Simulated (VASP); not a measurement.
The system is FeCu.

```xyz
2
Lattice="1.4383 -1.9879 0.0000 1.4383 1.9879 0.0000 0.0000 0.0000 4.1381" Properties=species:S:1:pos:R:3 pbc="T T T"
Fe    0.0000    0.0000    0.0000
Cu    1.4383    0.0000    2.0691
```

Base run:

| Item | Value |
| --- | --- |
| Program | VASP 6.6.1 |
| Functional | PBE |
| Potentials or basis | VASP PAW PBE potentials, release 64 (Fe_sv, Cu_sv_GW) |
| Cutoff | 820 eV |
| k mesh | 12 × 12 × 7 |
| Occupations | fermi-dirac, width 0.03 eV |
| Spin | collinear spin, ferromagnetic start |
| Starting moments | [1.31, 0.0] μB |
| Fixed moment | 1.31 μB |

Its results: pressure -7.3 GPa; site moments Fe +1.46; Cu -0.08 μB.

Task: The run is repeated on the same cell with these changes: fixed moment from 1.31 μB to 0.65 μB; moments at the start from [1.31, 0.0] to [0.65, 0.0]. What comes out?

Result: Pressure -8.3 GPa; site moments Fe +0.80; Cu -0.09 μB.

Caveats: the total moment is fixed, so each spin has its own Fermi level and the state may be an excited one; the cell stands under tension (at least some runs); the stress differs along the axes, from -12 to -5 GPa (at least some runs).

Timing: of two timed runs behind this (PBE single point; inputs of 2 atoms), the shorter needed 3.3 min of wall time and the longer 6.9 min, on one MPI rank of Intel Xeon Platinum 8488C (Sapphire Rapids). Launch command: `mpirun -np 1 vasp_std > vasp.out`. The hosts were shared with other jobs, which can slow a run.
